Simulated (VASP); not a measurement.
# Co (P6_3/mmc) in VASP: further runs, part 2 of 2

VASP 6.6.1.

### 3 Single point, PBE

This run uses another cell than the first one, of 10.37 Å³/atom.

File INCAR:

```
SYSTEM = Co
ALGO     = Normal         ! electronic algorithm
EDIFF    = 1E-7           ! SCF threshold, eV
ENCUT    = 520            ! plane-wave cutoff, eV
GGA      = PE             ! functional
ISIF     = 2              ! what is computed and relaxed
ISMEAR   = -1             ! smearing method
LASPH    = .TRUE.         ! aspherical terms in the spheres
LCHARG   = .FALSE.        ! write CHGCAR
LREAL    = .FALSE.        ! projectors in reciprocal space
LWAVE    = .FALSE.        ! write WAVECAR
NBANDS   = 16             ! bands
NELM     = 80             ! most SCF steps
PREC     = Accurate       ! precision mode
SIGMA    = 0.1            ! smearing width, eV
```

File KPOINTS:

```
k-points
0
G
  24 24 13
  0 0 0
```

File POSCAR:

```
Co
1.0
    2.4583936733      0.0000000000      0.0000000000
   -1.2291968366      2.1290313736      0.0000000000
    0.0000000000      0.0000000000      3.9606917934
Co
2
Direct
    0.3333333333      0.6666666667      0.2500000000
    0.6666666667      0.3333333333      0.7500000000
```

Potentials or basis: VASP PAW PBE potentials, release 64 (Co).

Launch:

```console
$ cat potpaw_PBE.64/Co/POTCAR > POTCAR
$ mpirun -np 1 vasp_std > vasp.out
```

OUTCAR:

```text
SYSTEM = Co
   EDIFF = 1E-7
   ENCUT = 520
   GGA = PE
   ISIF = 2
   ISMEAR = -1
   LASPH = .TRUE.
   LREAL = .FALSE.
   NELM = 80
   PREC = Accurate

 ion  position               nearest neighbor table
   1  0.333  0.667  0.250-   2 2.44   2 2.44   2 2.44   2 2.44   2 2.44   2 2.44
   2  0.667  0.333  0.750-   1 2.44   1 2.44   1 2.44   1 2.44   1 2.44   1 2.44

  LATTYP: Found a hexagonal cell.
 ALAT       =     2.4583936733
 C/A-ratio  =     1.6110893208

  Lattice vectors:

 A1 = (   2.4583936733,   0.0000000000,   0.0000000000)
 A2 = (  -1.2291968366,   2.1290313736,   0.0000000000)
 A3 = (   0.0000000000,   0.0000000000,   3.9606917934)

Analysis of symmetry for initial positions (statically):
=====================================================================
 Subroutine PRICEL returns:
 Original cell was already a primitive cell.

 Routine SETGRP: Setting up the symmetry group for a
 hexagonal supercell.

 Subroutine GETGRP returns: Found 24 space group operations
 (whereof 12 operations were pure point group operations)
 out of a pool of 24 trial point group operations.

The static configuration has the point symmetry D_3d.
 The point group associated with its full space group is D_6h.

Analysis of symmetry for dynamics (positions and initial velocities):
=====================================================================
 Subroutine PRICEL returns:
 Original cell was already a primitive cell.

 Routine SETGRP: Setting up the symmetry group for a
 hexagonal supercell.

 Subroutine GETGRP returns: Found 24 space group operations
 (whereof 12 operations were pure point group operations)
 out of a pool of 24 trial point group operations.

The dynamic configuration has the point symmetry D_3d.
 The point group associated with its full space group is D_6h.

[... 107 lines left out ...]
   TEBEG  =    0.0;   TEEND  =   0.0 temperature during run
   PSTRESS=    0.0 pullay stress
   NELECT =      18.0000    total number of electrons
   NUPDOWN=      -1.0000    fix difference up-down
   EMIN   =  10.00;   EMAX   =-10.00  energy-range for DOS
   EFERMI =   0.00;   METHOD = LEGACY
   ISMEAR =    -1;   SIGMA  =   0.10  broadening in eV -4-tet -1-fermi 0-gaus
   EFERMI_NEDOS =   21; number of points for ismear=-14 and -15
   IALGO  =     38    algorithm
   IMIX   =      4    mixing-type and parameters
     AMIX     =   0.40;   BMIX     =  1.00
     AMIX_MAG =   1.60;   BMIX_MAG =  1.00
  volume/ion in A,a.u.               =      10.37        69.95
  Fermi-wavevector in a.u.,A,eV,Ry     =   1.561819  2.951411 33.188418  2.439280
  Thomas-Fermi vector in A             =   2.664829
   LORBIT       =      0    0 simple, 1 ext, 2 COOP (PROOUT), +10 PAW based schemes
   GGA     = PE    functional components
   LHFCALC =     F    Hartree Fock is set to
   AEXX    =    0.0000 exact exchange contribution
   IVDW    =     0    specifies the selected vdW correction
   LEPSILON=     F    determine dielectric tensor
   LRPA    =     F    only Hartree local field effects (RPA)
 non-spin polarized calculation
  energy-cutoff  :      520.00
  volume of cell :       20.73
 maximum number of plane-waves:       578
   NGX =  9   NGY =  9   NGZ = 15

 number of electron      17.9999975 magnetization

 Free energy of the ion-electron system (eV)
  ---------------------------------------------------
  ext. energy  EPLUGINS =         0.00000000
  ---------------------------------------------------
  free energy    TOTEN  =       -13.73050113 eV

  energy without entropy =      -13.55033049  energy(sigma->0) =      -13.64041581

 E-fermi :  10.8539     XC(G=0): -13.6922

 val. band max:       10.8538249840   @ k =   0.1667   0.0833   0.3846
 cond. band min:      10.8556644309   @ k =   0.2917   0.2083   0.1538
 fundamental gap:      0.0018394469
 Fermi energy:        10.8538818616

 k-point     1 :       0.0000    0.0000    0.0000
  band No.  band energies     occupation
      1       1.7301      2.00000
      2       5.9920      2.00000
      3       8.9614      2.00000
      4       8.9827      2.00000
      5       8.9827      2.00000
      6       9.3474      2.00000
[... 433 lines left out ...]
      3       6.8052      2.00000
      4       8.5678      2.00000
      5       8.7766      2.00000
      6       9.0006      2.00000
[... 8 lines left out ...]
     15      24.4691      0.00000
     16      25.4905      0.00000

 [... further k-points ...]
[... 5 lines left out ...]
  --------------------------------------------------------------------------------------
  -------------------------------------------------------------------------------------
  Total       -0.1016592     -0.1016592     -0.1137687     -0.0000000     -0.0000000     -0.0000000
  in kB       -7.8569264     -7.8569264     -8.7928354     -0.0000000     -0.0000000     -0.0000000
  external PRESSURE =      -8.1688961 kB  Pullay stress =       0.0000000 kB

 VOLUME and BASIS-vectors are now :
 -----------------------------------------------------------------------------
  energy-cutoff  :      520.00
  volume of cell :       20.73
      direct lattice vectors                 reciprocal lattice vectors
     2.458393673  0.000000000  0.000000000     0.406769677  0.234848582  0.000000000
    -1.229196837  2.129031374  0.000000000     0.000000000  0.469697165  0.000000000
     0.000000000  0.000000000  3.960691793     0.000000000  0.000000000  0.252481145

 POSITION                                       TOTAL-FORCE (eV/Angst)
 -----------------------------------------------------------------------------------
     -0.00000      1.41935      0.99017         0.000000      0.000000      0.000000
      1.22920      0.70968      2.97052        -0.000000      0.000000      0.000000
 -----------------------------------------------------------------------------------
    total drift:                               -0.000000     -0.000000     -0.000000

  FREE ENERGIE OF THE ION-ELECTRON SYSTEM (eV)
  ---------------------------------------------------
  free  energy   TOTEN  =       -13.7305011274 eV

  energy  without entropy=      -13.5503304929  energy(sigma->0) =      -13.64041581
```

It took 3 min on 1 thread of Intel Xeon 8259CL, shared host; peak memory 0.23 GiB.

Results:

```yaml
Free_energy: -13.7305 eV
Pressure: -0.8 GPa
Band_gap_on_the_k_mesh: zero (bands 9 and 10 overlap by 1.53 eV)
```

Caveat: the run has no spin polarisation. Spin polarisation is off, so any magnetic state and its effect on volume and gap are missing.
